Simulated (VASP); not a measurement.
Set up this calculation in VASP 6.6.1, as the native input.

| Property | Result |
| --- | --- |
| Task | single point |
| Functional | PBE |
| Dispersion | D3(BJ) |
| Potentials or basis | VASP PAW PBE potentials, release 64 (Ga_d, Sb) |
| Cutoff | 400 eV |
| k mesh | 6 × 6 × 1 |
| Occupations | gaussian, width 0.05 eV |
| Spin | no spin polarisation |
| Dipole correction | yes |
| Further INCAR settings | ALGO = Normal; EDIFF = 1e-06; NBANDS = 26; NELMDL = -8 |

The structure of GaSb lies in POSCAR:

```
GaSb
1.0
    4.3491655207      0.0000000000      0.0000000000
   -2.1745827604      3.7664878262      0.0000000000
    0.0000000000      0.0000000000     18.9102906451
Ga Sb
2 2
Direct
    0.3333333333      0.6666666667      0.2752546442
    1.4444444444     -0.4444444444      0.5928142965
    0.6666666667      0.3333333333      0.2379656709
    1.1111111111     -0.1111111111      0.5555253232
```

This cell differs from its parent crystal: layers slid over each other.

One way to write it, as run:

INCAR

```
SYSTEM = GaSb
ALGO = Normal ; DIPOL = 0.5 0.5 0.415
EDIFF = 1E-6 ; ENCUT = 400
GGA = PE ; GGA_COMPAT = .False.
IDIPOL = 3 ; ISIF = 2
ISMEAR = 0 ; IVDW = 12
LASPH = .True. ; LCHARG = .False.
LDIPOL = .True. ; LREAL = .False.
LWAVE = .False. ; NBANDS = 26
NELM = 120 ; NELMDL = -8
PREC = Accurate ; SIGMA = 0.05
```

KPOINTS

```
k-points
0
Gamma
  6 6 1
  0 0 0
```

Potentials or basis: VASP PAW PBE potentials, release 64 (Ga_d, Sb).

Run with:

```console
$ cat potpaw_PBE.64/Ga_d/POTCAR potpaw_PBE.64/Sb/POTCAR > POTCAR
$ mpirun -np 1 vasp_std > vasp.out
```

Results of the run:

The largest force is 0.066 eV/Å and the band gap on the k mesh is 0.41 eV. The dispersion energy per atom is -0.160 eV.

Caveat: the cell differs from its parent crystal (layers slid over each other); semilocal functionals underestimate gaps, and a narrow one can read as zero; spin-orbit coupling is left out, which moves the levels of the heavy elements.

It took 2.5 min on 1 thread of Intel Xeon 8481C, on a shared host, peak memory 0.32 GiB.
